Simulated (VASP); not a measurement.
A run of VASP 6.6.1 is set up as follows.

File INCAR:

```
ALGO     = Normal         # electronic algorithm
DIPOL    = 0.5 0.5 0.257
EDIFF    = 1E-6           # SCF threshold, eV
ENCUT    = 400            # plane-wave cutoff, eV
GGA      = PE             # functional
GGA_COMPAT= F            
IDIPOL   = 3            
ISIF     = 2              # what is computed and relaxed
ISMEAR   = 0              # smearing method
IVDW     = 12             # dispersion correction
LASPH    = T              # aspherical terms in the spheres
LCHARG   = F              # write CHGCAR
LDIPOL   = T            
LREAL    = F              # projectors in reciprocal space
LWAVE    = F              # write WAVECAR
NBANDS   = 16             # bands
NELM     = 120            # most SCF steps
NELMDL   = -8           
PREC     = Accurate       # precision mode
SIGMA    = 0.05           # smearing width, eV
```

Contents of KPOINTS:

```
k-points
0
Gamma
  6 6 1
```

The input POSCAR:

```
GaSb
1.0
    4.3491655765      0.0000000000      0.0000000000
   -2.1745827882      3.7664878745      0.0000000000
    0.0000000000      0.0000000000     18.9102903910
Ga Sb
1 1
Direct
    0.3333333333      0.6666666667      0.2752546411
    0.6666666667      0.3333333333      0.2379656741
```

Potentials or basis: VASP PAW PBE potentials, release 64 (Ga_d, Sb).

Command:

```sh
$ cat potpaw_PBE.64/Ga_d/POTCAR potpaw_PBE.64/Sb/POTCAR > POTCAR
$ mpirun -np 1 vasp_std > vasp.out
```

Task: Estimate the band gap on the k mesh.

Result: 0.92 eV.

Task: Predict the dispersion energy per atom.

Result: -0.141 eV.

Task: Estimate the largest force.

Result: 0.021 eV/Å.

Forces on the atoms (eV/Å):
```
Ga   0.000  0.000  0.021
Sb   0.000  0.000 -0.021
```

Caveat: spin-orbit coupling is left out, which moves the levels of the heavy elements.

Timing: the PBE+D3(BJ) single point behind this (2 atoms in its input) took 34 s (wall time) on one MPI rank of Intel Xeon 8481C. The host was shared with other jobs.
